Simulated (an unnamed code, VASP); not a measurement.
Two plane-wave programs on Hg

The input INCAR:

```
PREC     = Accurate       # precision mode
ENCUT    = 600            # plane-wave cutoff, eV
EDIFF    = 1E-6           # SCF threshold, eV
ISMEAR   = 0              # smearing method
SIGMA    = 0.1            # smearing width, eV
LREAL    = False          # projectors in reciprocal space
LASPH    = True           # aspherical terms in the spheres
NELM     = 100            # most SCF steps
ALGO     = Normal         # electronic algorithm
ISIF     = 3              # what is computed and relaxed
LWAVE    = False          # write WAVECAR
LCHARG   = False          # write CHGCAR
GGA      = PS             # functional
IBRION   = 2              # ionic algorithm
NSW      = 100            # ionic steps
EDIFFG   = -0.005         # ionic threshold
```

Contents of KPOINTS:

```
Automatic mesh
0
Gamma
  16 16 16
```

File POSCAR:

```
Hg
1.0
   -2.0696950000      2.0696950000      1.8022580000
    2.0696950000     -2.0696950000      1.8022580000
    2.0696950000      2.0696950000     -1.8022580000
Hg
1
Direct
    0.0000000000      0.0000000000      0.0000000000
```

Input for the unnamed code:

```yaml
crystal:
  lattice:
    - [-2.069695, 2.069695, 1.802258]
    - [2.069695, -2.069695, 1.802258]
    - [2.069695, 2.069695, -1.802258]
  atoms:
    - { symbol: Hg, position: [0.0, 0.0, 0.0] }
basis:
  ecutwfc: 420
kpoints:
  mp_grid: { grid: [16, 16, 16] }
hamiltonian:
  xc: pbesol
scf:
  occupations: { method: gaussian, width: 0.1 }
output:
  forces: true
  stress: true
  eigenvalues: true
relax:
  adjacent_minimum: "off"
  f_tol: 0.005
  max_steps: 80
  cell: { stress_tol: 0.05 }
```

Alike in both runs: task relaxation of cell and atoms; functional PBEsol; k mesh 16 × 16 × 16; occupations gaussian, width 0.1 eV; no spin polarisation.

|  | VASP | unnamed code |
| --- | --- | --- |
| version | VASP 6.6.1 | unnamed code |
| potentials or method | VASP PAW PBE potentials, release 64 (Hg), cutoff 600 eV | scalar-relativistic, plane waves, PAW |
| valence electrons in the cell | 12 | 20 |

|  | VASP | unnamed code | unnamed code less VASP |
| --- | --- | --- | --- |
| gap on the k mesh at the Fermi level, each at its own relaxed structure (eV) | none | none | - |
| relaxed volume (Å³/atom) | 24.13 | 23.89 | -0.241 |
| relaxed length of the cell vector where the two differ most in proportion (Å) | 3.164 | 3.153 | -0.0107 |

VASP's potentials were made for PBE, not for PBEsol. A gap of «none» marks a metal or a gap that the smearing closes. VASP's potentials hold 12 valence electrons a cell and the unnamed code's 20, so a difference there can come from the potentials and not from the codes.

Neither program's run includes spin-orbit coupling. Noted on VASP's run: the volume moved by over 15 %.
